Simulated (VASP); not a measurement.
# Na3H2 (R-3m) in VASP: single point with PBE

Aim: the single point of Na3H2 with PBE.

All numbers are computed with VASP 6.6.1; they aren't measurements. Logs are shortened: lines on timing, memory, paths and dates and some standing lists are left out, and cuts for length are marked.

**1. The cell of the first run**

Symmetry: R-3m, No. 166, trigonal system. Conventional cell: a = 3.348 Å, b = 3.348 Å, c = 23.281 Å, α = 90.00°, β = 90.00°, γ = 120.00°. Within 3.5 Å of Na (site symmetry -3m) lie 6 H at 2.48 Å and 12 Na at 3.35 to 3.47 Å. Within 3.1 Å of Na (site symmetry 3m) lie 3 H at 2.35 Å and 3 Na at 2.78 Å. H (site symmetry 3m) has 6 Na at 2.35 to 2.48 Å within 3.1 Å.

**2. Single point, PBE**

Input file INCAR:

```
PREC     = Accurate       # precision mode
ENCUT    = 500            # plane-wave cutoff, eV
EDIFF    = 1E-6           # SCF threshold, eV
ISMEAR   = 0              # smearing method
SIGMA    = 0.1            # smearing width, eV
LREAL    = F              # projectors in reciprocal space
LASPH    = T              # aspherical terms in the spheres
NELM     = 120            # most SCF steps
ALGO     = Normal         # electronic algorithm
ISIF     = 2              # what is computed and relaxed
LWAVE    = F              # write WAVECAR
LCHARG   = T              # write CHGCAR
GGA      = PE             # functional
LELF     = T              # ELF
LVHAR    = T            
NBANDS   = 20             # bands
GGA_COMPAT= F
```

Input file KPOINTS:

```
Automatic mesh
0
Gamma
  6 6 6
```

Input file POSCAR:

```
Na3H2
1.0
    1.6740748664      0.9665275748      7.7601861898
   -1.6740748664      0.9665275748      7.7601861898
    0.0000000000     -1.9330551495      7.7601861898
Na H
3 2
Direct
    0.0000000000      0.0000000000      0.0000000000
    0.2095000000      0.2095000000      0.2095000000
    0.7905000000      0.7905000000      0.7905000000
    0.4000000000      0.4000000000      0.4000000000
    0.6000000000      0.6000000000      0.6000000000
```

Potentials or basis: VASP PAW PBE potentials, release 64 (Na_pv, H).

Started as:

```bash
cat potpaw_PBE.64/Na_pv/POTCAR potpaw_PBE.64/H/POTCAR > POTCAR
mpirun -np 1 vasp_std > vasp.out
```

OUTCAR:

```text
PREC = Accurate
   ENCUT = 500
   EDIFF = 1E-6
   ISMEAR = 0
   LREAL = F
   LASPH = T
   NELM = 120
   ISIF = 2
   GGA = PE

 ion  position               nearest neighbor table
   1  0.000  0.000  0.000-
   2  0.209  0.209  0.209-   3 2.78   3 2.78   3 2.78
   3  0.791  0.791  0.791-   2 2.78   2 2.78   2 2.78
   4  0.400  0.400  0.400-
   5  0.600  0.600  0.600-

  LATTYP: Found a trigonal (rhomboedric) cell.
 ALAT       =     7.9973240469
 COS(alpha) =     0.9123624232

  Lattice vectors:

 A1 = (   1.6740748664,   0.9665275748,   7.7601861898)
 A2 = (  -1.6740748664,   0.9665275748,   7.7601861898)
 A3 = (   0.0000000000,  -1.9330551495,   7.7601861898)

Analysis of symmetry for initial positions (statically):
=====================================================================
 Subroutine PRICEL returns:
 Original cell was already a primitive cell.

 Routine SETGRP: Setting up the symmetry group for a
 trigonal (rhombohedral) supercell.

 Subroutine GETGRP returns: Found 12 space group operations
 (whereof 12 operations were pure point group operations)
 out of a pool of 12 trial point group operations.

The static configuration has the point symmetry D_3d.

Analysis of symmetry for dynamics (positions and initial velocities):
=====================================================================
 Subroutine PRICEL returns:
 Original cell was already a primitive cell.

 Routine SETGRP: Setting up the symmetry group for a
 trigonal (rhombohedral) supercell.

 Subroutine GETGRP returns: Found 12 space group operations
 (whereof 12 operations were pure point group operations)
 out of a pool of 12 trial point group operations.

The dynamic configuration has the point symmetry D_3d.

 Subroutine INISYM returns: Found 12 space group operations
 (whereof 12 operations are pure point group operations),
 and found     1 'primitive' translations

----------------------------------------------------------------------------------------

                                     Primitive cell

  volume of cell :      75.3377

  direct lattice vectors                    reciprocal lattice vectors
     1.674074866  0.966527575  7.760186190     0.298672425  0.172438605  0.042954296
    -1.674074866  0.966527575  7.760186190    -0.298672425  0.172438605  0.042954296
     0.000000000 -1.933055149  7.760186190     0.000000000 -0.344877210  0.042954296

  length of vectors
     7.997324047  7.997324047  7.997324047     0.347541884  0.347541884  0.347541884

  position of ions in fractional coordinates (direct lattice)
     0.000000000  0.000000000  0.000000000
     0.209500000  0.209500000  0.209500000
     0.790500000  0.790500000  0.790500000
     0.400000000  0.400000000  0.400000000
     0.600000000  0.600000000  0.600000000

  ion indices of the primitive-cell ions
   primitive index   ion index
                 1           1
                 2           2
                 3           3
                 4           4
                 5           5

----------------------------------------------------------------------------------------

 KPOINTS: Automatic mesh

Automatic generation of k-mesh.
 Grid dimensions read from file:
 generate k-points for:    6    6    6

 Generating k-lattice:

  Cartesian coordinates                     Fractional coordinates (reciprocal lattice)
     0.049778738  0.028739767  0.007159049     0.166666667 -0.000000000  0.000000000
    -0.049778738  0.028739767  0.007159049    -0.000000000  0.166666667  0.000000000
     0.000000000 -0.057479535  0.007159049     0.000000000  0.000000000  0.166666667

  Length of vectors
     0.057923647  0.057923647  0.057923647

  Shift w.r.t. Gamma in fractional coordinates (k-lattice)
     0.000000000  0.000000000  0.000000000

 Subroutine IBZKPT returns following result:
 ===========================================

 Found     32 irreducible k-points:

 Following reciprocal coordinates:
            Coordinates               Weight
  0.000000  0.000000  0.000000      1.000000
  0.166667  0.000000  0.000000      6.000000
  0.333333  0.000000  0.000000      6.000000
  0.500000  0.000000 -0.000000      3.000000
  0.166667  0.166667  0.000000      6.000000
  0.333333  0.166667  0.000000     12.000000
[... 16 lines left out ...]
  0.500000  0.500000  0.166667      6.000000
 -0.333333  0.500000  0.166667     12.000000
 [... further k-points ...]
   k-points           NKPTS =     32   k-points in BZ     NKDIM =     32   number of bands    NBANDS=     20
   number of dos      NEDOS =    301   number of ions     NIONS =      5
   total plane-waves  NPLWV = 216000
   dimension x,y,z NGX =    60 NGY =   60 NGZ =   60
   dimension x,y,z NGXF=   120 NGYF=  120 NGZF=  120
   ions per type =               3   2
   NGX,Y,Z   is equivalent  to a cutoff of  12.47, 12.47, 12.47 a.u.
   NGXF,Y,Z  is equivalent  to a cutoff of  24.95, 24.95, 24.95 a.u.
 SYSTEM =  unknown system
   PREC   = accura    normal or accurate (medium, high low for compatibility)
   ISTART =      0    job   : 0-new  1-cont  2-samecut
   ICHARG =      2    charge: 1-file 2-atom 10-const
   ISPIN  =      1    spin polarized calculation?
   LNONCOLLINEAR =      F non collinear calculations
   LSORBIT =      F    spin-orbit coupling
   LASPH  =      T    aspherical Exc in radial PAW
   ENCUT  =  500.0 eV  36.75 Ry    6.06 a.u.  14.58 14.58 14.58*2*pi/ulx,y,z
   NELM   =    120;   NELMIN=  2; NELMDL= -5     # of ELM steps
   EDIFF  = 0.1E-05   stopping-criterion for ELM
   LREAL  =      F    real-space projection
   EDIFFG = 0.1E-04   stopping-criterion for IOM
   NSW    =      0    number of steps for IOM
   IBRION =     -1    ionic relax: 0-MD 1-quasi-New 2-CG
   NFREE  =      0    steps in history (QN), initial steepest desc. (CG)
   ISIF   =      2    stress and relaxation
   ISYM   =      2    0-nonsym 1-usesym 2-fastsym
   POTIM  = 0.5000    time-step for ionic-motion
   TEBEG  =    0.0;   TEEND  =   0.0 temperature during run
   PSTRESS=    0.0 pullay stress
   NELECT =      23.0000    total number of electrons
   NUPDOWN=      -1.0000    fix difference up-down
   EMIN   =  10.00;   EMAX   =-10.00  energy-range for DOS
   EFERMI =   0.00;   METHOD = LEGACY
   ISMEAR =     0;   SIGMA  =   0.10  broadening in eV -4-tet -1-fermi 0-gaus
   EFERMI_NEDOS =   21; number of points for ismear=-14 and -15
   IALGO  =     38    algorithm
   IMIX   =      4    mixing-type and parameters
     AMIX     =   0.40;   BMIX     =  1.00
     AMIX_MAG =   1.60;   BMIX_MAG =  1.00
  volume/ion in A,a.u.               =      15.07       101.68
  Fermi-wavevector in a.u.,A,eV,Ry     =   1.102334  2.083110 16.532992  1.215141
  Thomas-Fermi vector in A             =   2.238775
   LORBIT       =      0    0 simple, 1 ext, 2 COOP (PROOUT), +10 PAW based schemes
   GGA     = PE    functional components
   LHFCALC =     F    Hartree Fock is set to
   AEXX    =    0.0000 exact exchange contribution
   IVDW    =     0    specifies the selected vdW correction
   LEPSILON=     F    determine dielectric tensor
   LRPA    =     F    only Hartree local field effects (RPA)
 non-spin polarized calculation
 Gauss-broadening in eV      SIGMA  =   0.10
  energy-cutoff  :      500.00
  volume of cell :       75.34
 maximum number of plane-waves:      1936
 NGX is ok and might be reduce to    60

 number of electron      22.9999996 magnetization

 Free energy of the ion-electron system (eV)
  ---------------------------------------------------
  ext. energy  EPLUGINS =         0.00000000
  ---------------------------------------------------
  free energy    TOTEN  =       -10.26812460 eV

  energy without entropy =      -10.26490517  energy(sigma->0) =      -10.26651488

 E-fermi :   1.9933     XC(G=0):  -8.0005

 val. band max:        1.9911899840   @ k =   0.5000   0.5000   0.1667
 cond. band min:       1.9941841378   @ k =  -0.3333   0.3333   0.3333
 fundamental gap:      0.0029941538
 Fermi energy:         1.9933156732

 k-point     1 :       0.0000    0.0000    0.0000
  band No.  band energies     occupation
      1     -23.1351      2.00000
      2     -22.9967      2.00000
      3     -22.9967      2.00000
      4     -22.9406      2.00000
      5     -22.9318      2.00000
      6     -22.9318      2.00000
[... 12 lines left out ...]
     19      13.5613      0.00000
     20      13.5613      0.00000

 k-point     2 :       0.1667    0.0000    0.0000
  band No.  band energies     occupation
      1     -23.1303      2.00000
      2     -23.0373      2.00000
      3     -23.0067      2.00000
      4     -22.9466      2.00000
      5     -22.9319      2.00000
      6     -22.9251      2.00000
[... 12 lines left out ...]
     19      12.1150      0.00000
     20      12.4718      0.00000

 k-point     3 :       0.3333    0.0000    0.0000
  band No.  band energies     occupation
      1     -23.1274      2.00000
      2     -23.0967      2.00000
      3     -23.0252      2.00000
      4     -22.9616      2.00000
      5     -22.9336      2.00000
      6     -22.9251      2.00000
[... 12 lines left out ...]
     19      10.9832      0.00000
     20      11.3220      0.00000

 k-point     4 :       0.5000    0.0000   -0.0000
  band No.  band energies     occupation
      1     -23.1318      2.00000
      2     -23.1222      2.00000
      3     -23.0339      2.00000
      4     -22.9516      2.00000
      5     -22.9424      2.00000
      6     -22.9350      2.00000
[... 12 lines left out ...]
     19      10.9106      0.00000
     20      11.0005      0.00000

 k-point     5 :       0.1667    0.1667    0.0000
  band No.  band energies     occupation
      1     -23.1305      2.00000
      2     -23.0370      2.00000
      3     -23.0067      2.00000
      4     -22.9473      2.00000
      5     -22.9319      2.00000
      6     -22.9242      2.00000
[... 12 lines left out ...]
     19      12.7219      0.00000
     20      12.8245      0.00000

 k-point     6 :       0.3333    0.1667    0.0000
  band No.  band energies     occupation
      1     -23.1263      2.00000
      2     -23.0745      2.00000
      3     -23.0335      2.00000
      4     -22.9516      2.00000
      5     -22.9397      2.00000
      6     -22.9206      2.00000
[... 12 lines left out ...]
     19      10.3519      0.00000
     20      11.5805      0.00000

 k-point     7 :       0.5000    0.1667    0.0000
  band No.  band energies     occupation
      1     -23.1247      2.00000
      2     -23.1093      2.00000
      3     -23.0551      2.00000
      4     -22.9552      2.00000
      5     -22.9420      2.00000
      6     -22.9298      2.00000
[... 12 lines left out ...]
     19      10.0858      0.00000
     20      11.1491      0.00000
[... 277 lines left out ...]
 k-point    20 :       0.5000    0.3333    0.1667
  band No.  band energies     occupation
      1     -23.1263      2.00000
      2     -23.0738      2.00000
      3     -23.0335      2.00000
      4     -22.9528      2.00000
      5     -22.9397      2.00000
      6     -22.9207      2.00000
[... 12 lines left out ...]
     19      10.8353      0.00000
     20      11.7959      0.00000

 k-point    21 :      -0.3333    0.3333    0.1667
  band No.  band energies     occupation
      1     -23.1247      2.00000
      2     -23.1091      2.00000
      3     -23.0550      2.00000
      4     -22.9555      2.00000
      5     -22.9423      2.00000
      6     -22.9301      2.00000
[... 12 lines left out ...]
     19       9.8855      0.00000
     20      11.8617      0.00000

 k-point    22 :      -0.1667    0.3333    0.1667
  band No.  band energies     occupation
      1     -23.1248      2.00000
      2     -23.1096      2.00000
      3     -23.0551      2.00000
      4     -22.9550      2.00000
      5     -22.9425      2.00000
      6     -22.9282      2.00000
[... 12 lines left out ...]
     19       9.9302      0.00000
     20      10.5292      0.00000

 k-point    23 :       0.5000    0.5000    0.1667
  band No.  band energies     occupation
      1     -23.1276      2.00000
      2     -23.0957      2.00000
      3     -23.0253      2.00000
      4     -22.9636      2.00000
      5     -22.9334      2.00000
      6     -22.9243      2.00000
[... 12 lines left out ...]
     19      11.1477      0.00000
     20      11.8685      0.00000

 k-point    24 :      -0.3333    0.5000    0.1667
  band No.  band energies     occupation
      1     -23.1247      2.00000
      2     -23.1091      2.00000
      3     -23.0549      2.00000
      4     -22.9555      2.00000
      5     -22.9427      2.00000
      6     -22.9295      2.00000
[... 12 lines left out ...]
     19       9.3014      0.00000
     20      11.2314      0.00000

 [... further k-points ...]

------------------------ aborting loop because EDIFF is reached ----------------------------------------

  FORCE on cell =-STRESS in cart. coord.  units (eV):
  Direction    XX          YY          ZZ          XY          YZ          ZX
  --------------------------------------------------------------------------------------
  -------------------------------------------------------------------------------------
  Total        1.6158908      1.6158908      4.0789091      0.0000000      0.0000000      0.0000000
  in kB       34.3645029     34.3645029     86.7445295      0.0000000      0.0000000      0.0000000
  external PRESSURE =      51.8245117 kB  Pullay stress =       0.0000000 kB

 VOLUME and BASIS-vectors are now :
 -----------------------------------------------------------------------------
  energy-cutoff  :      500.00
  volume of cell :       75.34
      direct lattice vectors                 reciprocal lattice vectors
     1.674074866  0.966527575  7.760186190     0.298672425  0.172438605  0.042954296
    -1.674074866  0.966527575  7.760186190    -0.298672425  0.172438605  0.042954296
     0.000000000 -1.933055149  7.760186190     0.000000000 -0.344877210  0.042954296

 POSITION                                       TOTAL-FORCE (eV/Angst)
 -----------------------------------------------------------------------------------
      0.00000      0.00000      0.00000         0.000000      0.000000      0.000000
      0.00000      0.00000      4.87728         0.000000      0.000000      1.435038
      0.00000      0.00000     18.40328         0.000000     -0.000000     -1.435038
      0.00000      0.00000      9.31222         0.000000     -0.000000     -0.412531
      0.00000      0.00000     13.96834         0.000000      0.000000      0.412531
 -----------------------------------------------------------------------------------
    total drift:                                0.000000      0.000000     -0.000000

  FREE ENERGIE OF THE ION-ELECTRON SYSTEM (eV)
  ---------------------------------------------------
  free  energy   TOTEN  =       -10.2681245997 eV

  energy  without entropy=      -10.2649051666  energy(sigma->0) =      -10.26651488
```

Run time: 2.7 min. Hardware: 1 thread of Intel Xeon 8481C, shared host; peak memory 0.48 GiB.

What came out:

| Quantity | Value |
| --- | --- |
| Free energy | -10.2681 eV |
| Pressure | 5.2 GPa |
| Largest force | 1.435 eV/Å |
| Band gap on the k mesh | zero (an odd number of electrons rules out a gap without spin polarisation) |

Forces on the atoms (eV/Å):
```
Na   0.000  0.000  0.000
Na   0.000  0.000  1.435
Na   0.000  0.000 -1.435
H    0.000  0.000 -0.413
H    0.000  0.000  0.413
```

Stress tensor (GPa, compression positive):
```
3.44 0.00 0.00
0.00 3.44 0.00
0.00 0.00 8.67
```

Levels at points of the mesh, in eV from the Fermi level:
| k point | band 9 | band 10 | band 11 | band 12 | band 13 | band 14 | band 15 | band 16 |
| --- | --- | --- | --- | --- | --- | --- | --- | --- |
| (0.00, 0.00, 0.00) | -24.79 | -6.13 | -4.70 | -2.23 | 3.66 | 4.26 | 8.73 | 9.10 |
| (0.50, 0.00, 0.00) | -24.80 | -3.43 | -3.02 | 0.51 | 1.25 | 2.62 | 3.29 | 5.39 |
| (0.50, 0.50, 0.00) | -24.80 | -3.26 | -3.21 | 0.63 | 1.53 | 1.84 | 3.67 | 6.17 |
| (0.50, 0.50, 0.50) | -24.79 | -5.75 | -5.41 | -1.22 | 1.32 | 6.74 | 8.56 | 10.21 |

Caveat: the k points lie up to 0.36 Å⁻¹ apart, too coarse for converged energies and pressures of a metal; forces of over 1 eV/Å act on the atoms, so gaps and moduli don't describe the material at rest.
